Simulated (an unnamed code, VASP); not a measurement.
# SrTiO3 in VASP and in the unnamed code

```
Sr Ti O
1.0
     4.05619    0.00000    0.00000
     0.00000    4.05619    0.00000
     0.00000    0.00000    3.86867
Sr Ti O
1 1 3
Direct
  0.00000 0.00000 0.00000
  0.50000 0.50000 0.50000
  0.50000 0.50000 0.00000
  0.50000 0.00000 0.50000
  0.00000 0.50000 0.50000
```

Alike in both runs: task single point; functional r2SCAN; k mesh 8 × 8 × 8; occupations gaussian, width 0.02 eV; no spin polarisation.

|  | VASP | unnamed code |
| --- | --- | --- |
| version | VASP 6.6.1 | unnamed code |
| potentials or method | VASP PAW PBE potentials, release 64 (Sr_sv, Ti_sv, O) | scalar-relativistic, plane waves, PAW |
| plane-wave cutoff (eV) | 660 | 500 |
| valence electrons in the cell | 40 | 40 |

The unnamed code gave:

```
gap on the k mesh at the Fermi level (eV)                     : 2.05
least direct gap on the mesh (eV)                             : 2.45
pressure (GPa)                                                : -10.1
traceless stress, the component that is largest in VASP (GPa) : 6.23
```

Q: What did VASP give for the same quantities?

A: gap on the k mesh at the Fermi level (eV): 2.06; least direct gap on the mesh (eV): 2.48; pressure (GPa): -9.6; traceless stress, the component that is largest in VASP (GPa): 6.35.

VASP's potentials were made for PBE, not for r2SCAN.

Cost of the runs:

- unnamed code: 3.4 s of wall time on 4 threads of an Intel Xeon 6975P-C (Granite Rapids), started by `dft run input.yaml --threads 4 --pin off --max-ram 10240MiB --backend cpu --events-out ev --progress --plain --runs-dir out`.

Each time is that of a single run on a shared host, so it is rough. A time includes anything else that the run computed. The unnamed code was a development build.
